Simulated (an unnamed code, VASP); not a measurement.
## One calculation of NbTe, two programs

File INCAR:

```
SYSTEM = NbTe
PREC = Accurate ; ENCUT = 520
EDIFF = 1E-6 ; ISMEAR = 0
SIGMA = 0.05 ; LREAL = .False.
LASPH = .True. ; NELM = 150
ALGO = Normal ; ISIF = 2
LWAVE = .False. ; LCHARG = .False.
ISPIN = 2 ; MAGMOM = 1.56 0
LORBIT = 11 ; LMAXMIX = 4
GGA = PE ; NBANDS = 20
```

File KPOINTS:

```
regular mesh
0
Gamma
  10 10 10
  0 0 0
```

File POSCAR:

```
NbTe
1.0
    0.0000000000      3.1568094644      3.1568094644
    3.1568094644      0.0000000000      3.1568094644
    3.1568094644      3.1568094644      0.0000000000
Nb Te
1 1
Direct
    0.0000000000      0.0000000000      0.0000000000
    0.2500000000      0.2500000000      0.2500000000
```

Input for the unnamed code:

```yaml
crystal:
  lattice:
    - [0.0, 3.1568094644, 3.1568094644]
    - [3.1568094644, 0.0, 3.1568094644]
    - [3.1568094644, 3.1568094644, 0.0]
  atoms:
    - { symbol: Nb, position: [0.0, 0.0, 0.0], spin: 1.56 }
    - { symbol: Te, position: [0.25, 0.25, 0.25] }
basis:
  ecutwfc: 420
  ecutrho_ratio: 4
kpoints:
  mp_grid: { grid: [10, 10, 10] }
hamiltonian:
  xc: pbe
scf:
  occupations: { method: gaussian, width: 0.05 }
output:
  forces: true
  stress: true
  eigenvalues: true
  populations: true
magnetization:
  spin_polarized: true
```

Alike in both runs: task single point; functional PBE; k mesh 10 × 10 × 10; occupations gaussian, width 0.05 eV; collinear spin.

```csv
,VASP,unnamed code
version,VASP 6.6.1,unnamed code
potentials or method,"VASP PAW PBE potentials, release 64 (Nb_sv, Te)","scalar-relativistic, plane waves, PAW"
plane-wave cutoff (eV),520,420
valence electrons in the cell,19,29
```

```csv
,VASP,unnamed code,unnamed code less VASP
pressure (GPa),1.5,1.6,+0.11
net moment per atom (μB),1.07,1.07,0.000
size of the moment on the site where the two differ most (μB),1.55,1.45,-0.100
```

Site moments also hang on the region over which each program counts them. With one functional, cell and mesh, what is left measures potentials, basis and numerics. VASP's potentials hold 19 valence electrons a cell and the unnamed code's 29, so a difference there can come from the potentials and not from the codes.

Neither program's run includes spin-orbit coupling.
